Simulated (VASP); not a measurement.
# Co (P6_3/mmc) in VASP: a series of runs

Aim: see how the results for Co move with the level of theory and the settings. Levels: revPBE, BLYP+D3(BJ), PBEsol, PBE. Tasks: single point, relaxation of cell and atoms.

Everything below comes from runs of VASP 6.6.1. Logs are shortened: lines on timing, memory, paths and dates and some standing lists are left out, and cuts for length are marked.

### 1 The cell of the first run

The structure is hexagonal, space group P6_3/mmc (No. 194). The conventional cell has a = 2.471 Å, b = 2.471 Å, c = 8.088 Å, α = 90.00°, β = 90.00°, γ = 120.00°. Co (site symmetry -6m2) has 12 Co at 2.47 Å within 3.3 Å. Co (site symmetry -3m) has 12 Co at 2.47 Å within 3.3 Å.

### 2 Single point, revPBE, collinear spin, ferromagnetic start

Input file INCAR:

```
PREC = Accurate
ENCUT = 690
EDIFF = 1E-6
ISMEAR = -1
SIGMA = 0.05
LREAL = False
LASPH = True
NELM = 200
ALGO = Normal
ISIF = 2
LWAVE = False
LCHARG = True
ISPIN = 2
MAGMOM = 2 2 2 2
LORBIT = 11
LMAXMIX = 4
GGA = RE
LELF = True
LVHAR = True
NBANDS = 46
GGA_COMPAT = False
```

Input file KPOINTS:

```
regular mesh
0
Gamma
  12 12 4
```

Input file POSCAR:

```
Co
1.0
    2.4705617809      0.0000000000      0.0000000000
   -1.2352808905      2.1395692639      0.0000000000
    0.0000000000      0.0000000000      8.0882338000
Co
4
Direct
    0.6666666667      0.3333333333      0.7500000000
    0.0000000000      0.0000000000      0.5000000000
    0.3333333333      0.6666666667      0.2500000000
    0.0000000000      0.0000000000      0.0000000000
```

Potentials or basis: VASP PAW PBE potentials, release 64 (Co_sv).

Command:

```bash
cat potpaw_PBE.64/Co_sv/POTCAR > POTCAR
mpirun -np 1 vasp_std > vasp.out
```

OUTCAR:

```text
PREC = Accurate
   ENCUT = 690
   EDIFF = 1E-6
   ISMEAR = -1
   LREAL = False
   LASPH = True
   NELM = 200
   ISIF = 2
   ISPIN = 2
   LORBIT = 11
   GGA = RE

 ion  position               nearest neighbor table
   1  0.667  0.333  0.750-   2 2.47   4 2.47   2 2.47   4 2.47   2 2.47   4 2.47
   2  0.000  0.000  0.500-   1 2.47   3 2.47   1 2.47   3 2.47   1 2.47   3 2.47
   3  0.333  0.667  0.250-   2 2.47   4 2.47   2 2.47   4 2.47   2 2.47   4 2.47
   4  0.000  0.000  0.000-   1 2.47   3 2.47   1 2.47   3 2.47   1 2.47   3 2.47

  LATTYP: Found a hexagonal cell.
 ALAT       =     2.4705617809
 C/A-ratio  =     3.2738439745

  Lattice vectors:

 A1 = (   2.4705617809,   0.0000000000,   0.0000000000)
 A2 = (  -1.2352808905,   2.1395692639,   0.0000000000)
 A3 = (   0.0000000000,   0.0000000000,   8.0882338000)

Analysis of symmetry for initial positions (statically):
=====================================================================
 Subroutine PRICEL returns:
 Original cell was already a primitive cell.

 Routine SETGRP: Setting up the symmetry group for a
 hexagonal supercell.

 Subroutine GETGRP returns: Found 24 space group operations
 (whereof 12 operations were pure point group operations)
 out of a pool of 24 trial point group operations.

The static configuration has the point symmetry D_3d.
 The point group associated with its full space group is D_6h.

Analysis of symmetry for dynamics (positions and initial velocities):
=====================================================================
 Subroutine PRICEL returns:
 Original cell was already a primitive cell.

 Routine SETGRP: Setting up the symmetry group for a
 hexagonal supercell.

 Subroutine GETGRP returns: Found 24 space group operations
 (whereof 12 operations were pure point group operations)
 out of a pool of 24 trial point group operations.

The dynamic configuration has the point symmetry D_3d.
 The point group associated with its full space group is D_6h.

Analysis of structural, dynamic, and magnetic symmetry:
=====================================================================
 Subroutine PRICEL returns:
 Original cell was already a primitive cell.

 Routine SETGRP: Setting up the symmetry group for a
 hexagonal supercell.

 Subroutine GETGRP returns: Found 24 space group operations
 (whereof 12 operations were pure point group operations)
 out of a pool of 24 trial point group operations.

The overall configuration has the point symmetry D_3d.
 The point group associated with its full space group is D_6h.

 Subroutine INISYM returns: Found 24 space group operations
 (whereof 12 operations are pure point group operations),
 and found     1 'primitive' translations

----------------------------------------------------------------------------------------

                                     Primitive cell

  volume of cell :      42.7539

  direct lattice vectors                    reciprocal lattice vectors
     2.470561781  0.000000000  0.000000000     0.404766239  0.233691897  0.000000000
    -1.235280890  2.139569264  0.000000000     0.000000000  0.467383794  0.000000000
     0.000000000  0.000000000  8.088233800     0.000000000  0.000000000  0.123636386

  length of vectors
     2.470561781  2.470561781  8.088233800     0.467383794  0.467383794  0.123636386

  position of ions in fractional coordinates (direct lattice)
     0.666666667  0.333333333  0.750000000
     0.000000000  0.000000000  0.500000000
     0.333333333  0.666666667  0.250000000
     0.000000000  0.000000000  0.000000000

  ion indices of the primitive-cell ions
   primitive index   ion index
                 1           1
                 2           2
                 3           3
                 4           4

----------------------------------------------------------------------------------------

 KPOINTS: regular mesh

Automatic generation of k-mesh.
 Grid dimensions read from file:
 generate k-points for:   12   12    4

 Generating k-lattice:

  Cartesian coordinates                     Fractional coordinates (reciprocal lattice)
     0.033730520  0.019474325  0.000000000     0.083333333  0.000000000  0.000000000
     0.000000000  0.038948649  0.000000000     0.000000000  0.083333333  0.000000000
     0.000000000  0.000000000  0.030909097     0.000000000  0.000000000  0.250000000

  Length of vectors
     0.038948649  0.038948649  0.030909097

  Shift w.r.t. Gamma in fractional coordinates (k-lattice)
     0.000000000  0.000000000  0.000000000

 Subroutine IBZKPT returns following result:
 ===========================================

 Found     57 irreducible k-points:

 Following reciprocal coordinates:
            Coordinates               Weight
  0.000000  0.000000  0.000000      1.000000
  0.083333  0.000000  0.000000      6.000000
  0.166667 -0.000000  0.000000      6.000000
  0.250000  0.000000  0.000000      6.000000
  0.333333  0.000000  0.000000      6.000000
  0.416667  0.000000  0.000000      6.000000
[... 16 lines left out ...]
  0.250000  0.000000  0.250000     12.000000
  0.333333  0.000000  0.250000     12.000000
 [... further k-points ...]
   k-points           NKPTS =     57   k-points in BZ     NKDIM =     57   number of bands    NBANDS=     46
   number of dos      NEDOS =    301   number of ions     NIONS =      4
   total plane-waves  NPLWV =  40320
   dimension x,y,z NGX =    24 NGY =   24 NGZ =   70
   dimension x,y,z NGXF=    48 NGYF=   48 NGZF=  140
   ions per type =               4
   NGX,Y,Z   is equivalent  to a cutoff of  16.15, 16.15, 14.39 a.u.
   NGXF,Y,Z  is equivalent  to a cutoff of  32.30, 32.30, 28.78 a.u.
 SYSTEM =  unknown system
   PREC   = accura    normal or accurate (medium, high low for compatibility)
   ISTART =      0    job   : 0-new  1-cont  2-samecut
   ICHARG =      2    charge: 1-file 2-atom 10-const
   ISPIN  =      2    spin polarized calculation?
   LNONCOLLINEAR =      F non collinear calculations
   LSORBIT =      F    spin-orbit coupling
   LASPH  =      T    aspherical Exc in radial PAW
   ENCUT  =  690.0 eV  50.71 Ry    7.12 a.u.   5.29  5.29 17.32*2*pi/ulx,y,z
   NELM   =    200;   NELMIN=  2; NELMDL= -5     # of ELM steps
   EDIFF  = 0.1E-05   stopping-criterion for ELM
   LREAL  =      F    real-space projection
   EDIFFG = 0.1E-04   stopping-criterion for IOM
   NSW    =      0    number of steps for IOM
   IBRION =     -1    ionic relax: 0-MD 1-quasi-New 2-CG
   NFREE  =      0    steps in history (QN), initial steepest desc. (CG)
   ISIF   =      2    stress and relaxation
   ISYM   =      2    0-nonsym 1-usesym 2-fastsym
   POTIM  = 0.5000    time-step for ionic-motion
   TEBEG  =    0.0;   TEEND  =   0.0 temperature during run
   PSTRESS=    0.0 pullay stress
   NELECT =      68.0000    total number of electrons
   NUPDOWN=      -1.0000    fix difference up-down
   EMIN   =  10.00;   EMAX   =-10.00  energy-range for DOS
   EFERMI =   0.00;   METHOD = LEGACY
   ISMEAR =    -1;   SIGMA  =   0.05  broadening in eV -4-tet -1-fermi 0-gaus
   EFERMI_NEDOS =   21; number of points for ismear=-14 and -15
   IALGO  =     38    algorithm
   IMIX   =      4    mixing-type and parameters
     AMIX     =   0.40;   BMIX     =  1.00
     AMIX_MAG =   1.60;   BMIX_MAG =  1.00
  volume/ion in A,a.u.               =      10.69        72.13
  Fermi-wavevector in a.u.,A,eV,Ry     =   1.910964  3.611199 49.685539  3.651784
  Thomas-Fermi vector in A             =   2.947679
   LORBIT       =     11    0 simple, 1 ext, 2 COOP (PROOUT), +10 PAW based schemes
   GGA     = RE    functional components
   LHFCALC =     F    Hartree Fock is set to
   AEXX    =    0.0000 exact exchange contribution
   IVDW    =     0    specifies the selected vdW correction
   LEPSILON=     F    determine dielectric tensor
   LRPA    =     F    only Hartree local field effects (RPA)
 spin polarized calculation
  energy-cutoff  :      690.00
  volume of cell :       42.75
 maximum number of plane-waves:      1776
 NGX is ok and might be reduce to    24

 number of electron      68.0000032 magnetization       6.6459409

 Free energy of the ion-electron system (eV)
  ---------------------------------------------------
  ext. energy  EPLUGINS =         0.00000000
  ---------------------------------------------------
  free energy    TOTEN  =       -26.81195762 eV

  energy without entropy =      -26.77970892  energy(sigma->0) =      -26.79583327

 E-fermi :  12.4354     XC(G=0): -13.8947

 val. band max:       12.4348965418   @ k =   0.2500   0.0833   0.0000
 cond. band min:      12.4426289590   @ k =   0.1667   0.0833   0.0000
 fundamental gap:      0.0077324171
 Fermi energy:        12.4353534286

 spin component 1

 k-point     1 :       0.0000    0.0000    0.0000
  band No.  band energies     occupation
      1     -83.8970      1.00000
      2     -83.8820      1.00000
      3     -83.8434      1.00000
      4     -83.8282      1.00000
      5     -47.2471      1.00000
      6     -47.1202      1.00000
[... 38 lines left out ...]
     45      34.8047      0.00000
     46      35.7484      0.00000
[... 1086 lines left out ...]
      6     -47.1553      1.00000
[... 38 lines left out ...]
     45      27.1017      0.00000
     46      27.9433      0.00000

 [... further k-points ...]

 spin component 2

 k-point     1 :       0.0000    0.0000    0.0000
  band No.  band energies     occupation
      1     -81.7658      1.00000
      2     -81.7399      1.00000
      3     -81.7298      1.00000
      4     -81.7037      1.00000
      5     -45.1754      1.00000
      6     -45.0097      1.00000
[... 38 lines left out ...]
     45      34.4450      0.00000
     46      35.4234      0.00000
[... 1086 lines left out ...]
      6     -45.0804      1.00000
[... 38 lines left out ...]
     45      27.4698      0.00000
     46      28.3477      0.00000

 [... further k-points ...]
[... 5 lines left out ...]
  --------------------------------------------------------------------------------------
  -------------------------------------------------------------------------------------
  Total        2.3878350      2.3878350      1.3419533     -0.0000000     -0.0000000      0.0000000
  in kB       89.4827100     89.4827100     50.2889080     -0.0000000     -0.0000000      0.0000000
  external PRESSURE =      76.4181093 kB  Pullay stress =       0.0000000 kB

 VOLUME and BASIS-vectors are now :
 -----------------------------------------------------------------------------
  energy-cutoff  :      690.00
  volume of cell :       42.75
      direct lattice vectors                 reciprocal lattice vectors
     2.470561781  0.000000000  0.000000000     0.404766239  0.233691897  0.000000000
    -1.235280890  2.139569264  0.000000000     0.000000000  0.467383794  0.000000000
     0.000000000  0.000000000  8.088233800     0.000000000  0.000000000  0.123636386

 POSITION                                       TOTAL-FORCE (eV/Angst)
 -----------------------------------------------------------------------------------
      1.23528      0.71319      6.06618        -0.000000      0.000000      0.000000
      0.00000      0.00000      4.04412         0.000000      0.000000      0.000000
     -0.00000      1.42638      2.02206         0.000000     -0.000000     -0.000000
      0.00000      0.00000      0.00000         0.000000      0.000000      0.000000
 -----------------------------------------------------------------------------------
    total drift:                               -0.000000      0.000000      0.000000

  FREE ENERGIE OF THE ION-ELECTRON SYSTEM (eV)
  ---------------------------------------------------
  free  energy   TOTEN  =       -26.8119576176 eV

  energy  without entropy=      -26.7797089202  energy(sigma->0) =      -26.79583327

 total charge

# of ion       s       p       d       tot
------------------------------------------
    1        2.249   6.128   6.685  15.062
    2        2.249   6.127   6.692  15.068
    3        2.249   6.128   6.685  15.062
    4        2.249   6.127   6.692  15.068
--------------------------------------------------
tot          8.996  24.509  26.755  60.260

 magnetization (x)

# of ion       s       p       d       tot
------------------------------------------
    1       -0.003  -0.014   1.758   1.741
    2       -0.003  -0.013   1.735   1.718
    3       -0.003  -0.014   1.758   1.741
    4       -0.003  -0.013   1.735   1.718
--------------------------------------------------
tot         -0.014  -0.054   6.987   6.919
```

Wall time 3.7 min (1 thread of Intel Xeon Platinum 8559C (Emerald Rapids), shared host); peak memory 0.36 GiB.

What came out:

- Free energy: -26.8120 eV
- Pressure: 7.6 GPa
- Net moment: 6.65 μB per cell
- Site moments: Co +1.74, +1.72 (each value once) μB
- Valence electrons inside the program's atomic spheres: Co 15.06, 15.07 (each value once)

Levels at points of the mesh, in eV from the Fermi level:
Spin up:
```
           k point  band 35  band 36  band 37  band 38  band 39  band 40  band 41  band 42
(0.00, 0.00, 0.00)    -1.56    -1.24    -1.24    -0.85    -0.85    -0.40     6.19    14.70
(0.50, 0.00, 0.00)    -0.59    -0.57     0.18     1.29     2.43     3.06     6.99     7.01
(0.00, 0.00, 0.50)    -1.72    -1.72    -1.02    -1.02    -1.02    -1.02     9.18     9.18
(0.50, 0.00, 0.50)    -0.61    -0.61     1.18     1.18     2.75     2.75     7.33     7.33
```
Spin down:
```
           k point  band 27  band 28  band 29  band 30  band 31  band 32  band 33  band 34
(0.00, 0.00, 0.00)    -1.13    -0.84    -0.84    -0.80    -0.80    -0.49     0.10     0.10
(0.50, 0.00, 0.00)    -0.82    -0.08    -0.03     0.40     1.24     1.26     1.28     1.30
(0.00, 0.00, 0.50)    -1.04    -1.04    -0.94    -0.94    -0.94    -0.94     0.28     0.28
(0.50, 0.00, 0.50)    -0.84    -0.84    -0.27    -0.27     0.86     0.86     1.26     1.26
```

Caveat: the cell stands under pressure; the PAW data sets were made with another functional, which shifts forces and pressure a little.

### 3 Single point, BLYP+D3(BJ), collinear spin, ferromagnetic start

This run uses another cell than the first one, of 10.63 Å³/atom.

Input file INCAR:

```
AGGAC = 1.0 ; AGGAX = 1.0
ALDAC = 0.0 ; ALDAX = 1.0
ALGO = Normal ; EDIFF = 1E-6
ENCUT = 690 ; GGA = B5
GGA_COMPAT = F ; ISIF = 2
ISMEAR = -1 ; ISPIN = 2
IVDW = 12 ; LASPH = T
LCHARG = T ; LELF = T
LMAXMIX = 4 ; LORBIT = 11
LREAL = F ; LVHAR = T
LWAVE = F ; MAGMOM = 2 2 2 2
NBANDS = 46 ; NELM = 200
PREC = Accurate ; SIGMA = 0.05
VDW_A1 = 0.4298 ; VDW_A2 = 4.2359
VDW_S6 = 1.0 ; VDW_S8 = 2.6996
```

Input file KPOINTS:

```
k-points
0
Gamma
  12 12 4
```

Input file POSCAR:

```
Co
1.0
    2.4764874730      0.0000000000      0.0000000000
   -1.2382437365      2.1447010637      0.0000000000
    0.0000000000      0.0000000000      8.0025760280
Co
4
Direct
    0.6666666667      0.3333333333      0.7500000000
    0.0000000000      0.0000000000      0.5000000000
    0.3333333333      0.6666666667      0.2500000000
    0.0000000000      0.0000000000      0.0000000000
```

Potentials or basis: VASP PAW PBE potentials, release 64 (Co_sv).

Command:

```bash
cat potpaw_PBE.64/Co_sv/POTCAR > POTCAR
mpirun -np 1 vasp_std > vasp.out
```

OUTCAR:

```text
EDIFF = 1E-6
   ENCUT = 690
   GGA = B5
   ISIF = 2
   ISMEAR = -1
   ISPIN = 2
   IVDW = 12
   LASPH = T
   LORBIT = 11
   LREAL = F
   NELM = 200
   PREC = Accurate
 IVDW          = 12

 ion  position               nearest neighbor table
   1  0.667  0.333  0.750-   2 2.46   4 2.46   2 2.46   4 2.46   2 2.46   4 2.46
   2  0.000  0.000  0.500-   1 2.46   3 2.46   3 2.46   1 2.46   1 2.46   3 2.46
   3  0.333  0.667  0.250-   2 2.46   4 2.46   2 2.46   4 2.46   2 2.46   4 2.46
   4  0.000  0.000  0.000-   1 2.46   3 2.46   3 2.46   1 2.46   1 2.46   3 2.46

  LATTYP: Found a hexagonal cell.
 ALAT       =     2.4764874730
 C/A-ratio  =     3.2314219697

  Lattice vectors:

 A1 = (   2.4764874730,   0.0000000000,   0.0000000000)
 A2 = (  -1.2382437365,   2.1447010637,   0.0000000000)
 A3 = (   0.0000000000,   0.0000000000,   8.0025760280)

[... 2559 lines left out ...]

 [... further k-points ...]

------------------------ aborting loop because EDIFF is reached ----------------------------------------

 Edisp (eV)   -3.89655

 E8    (eV) :    -2.8725

  FORCE on cell =-STRESS in cart. coord.  units (eV):
  Direction    XX          YY          ZZ          XY          YZ          ZX
  --------------------------------------------------------------------------------------
  -------------------------------------------------------------------------------------
  Total      -0.25321    -0.25321    -0.24931     0.00000    -0.00000     0.00000
  in kB      -9.54454    -9.54454    -9.39751     0.00000    -0.00000     0.00000
  external pressure =       -9.50 kB  Pullay stress =        0.00 kB

 VOLUME and BASIS-vectors are now :
 -----------------------------------------------------------------------------
  energy-cutoff  :      690.00
  volume of cell :       42.50
      direct lattice vectors                 reciprocal lattice vectors
     2.476487473  0.000000000  0.000000000     0.403797722  0.233132723  0.000000000
    -1.238243737  2.144701064  0.000000000     0.000000000  0.466265447  0.000000000
     0.000000000  0.000000000  8.002576028     0.000000000  0.000000000  0.124959763

 POSITION                                       TOTAL-FORCE (eV/Angst)
 -----------------------------------------------------------------------------------
      1.23824      0.71490      6.00193         0.000000     -0.000000      0.000000
      0.00000      0.00000      4.00129        -0.000000      0.000000     -0.000000
     -0.00000      1.42980      2.00064        -0.000000      0.000000     -0.000000
      0.00000      0.00000      0.00000        -0.000000      0.000000     -0.000000
 -----------------------------------------------------------------------------------
    total drift:                               -0.000000      0.000000      0.000000

  FREE ENERGIE OF THE ION-ELECTRON SYSTEM (eV)
  ---------------------------------------------------
  free  energy   TOTEN  =       -28.2295139301 eV

  energy  without entropy=      -28.1948572955  energy(sigma->0) =      -28.21218561

 total charge

# of ion       s       p       d       tot
------------------------------------------
    1        2.254   6.121   6.751  15.126
    2        2.254   6.119   6.758  15.131
    3        2.254   6.121   6.751  15.126
    4        2.254   6.119   6.758  15.131
--------------------------------------------------
tot          9.017  24.480  27.017  60.514

 magnetization (x)

# of ion       s       p       d       tot
------------------------------------------
    1       -0.004  -0.012   1.681   1.664
    2       -0.005  -0.012   1.659   1.642
    3       -0.004  -0.012   1.681   1.664
    4       -0.005  -0.012   1.659   1.642
--------------------------------------------------
tot         -0.018  -0.048   6.679   6.613
```

Run time: 5.9 min. Hardware: 1 thread of Intel Xeon Platinum 8559C (Emerald Rapids), shared host; peak memory 0.36 GiB.

What came out:

```yaml
Free_energy: -28.2295 eV
Pressure: -0.9 GPa
Net_moment: 6.41 μB per cell
Site_moments: Co +1.66, +1.64 (each value once) μB
Valence_electrons_inside_the_program's_atomic_spheres: Co 15.13
Dispersion_energy_per_atom: -0.974 eV
```

Caveat: the PAW data sets were made with another functional, which shifts forces and pressure a little.

(Continued in part 2 of 2.)
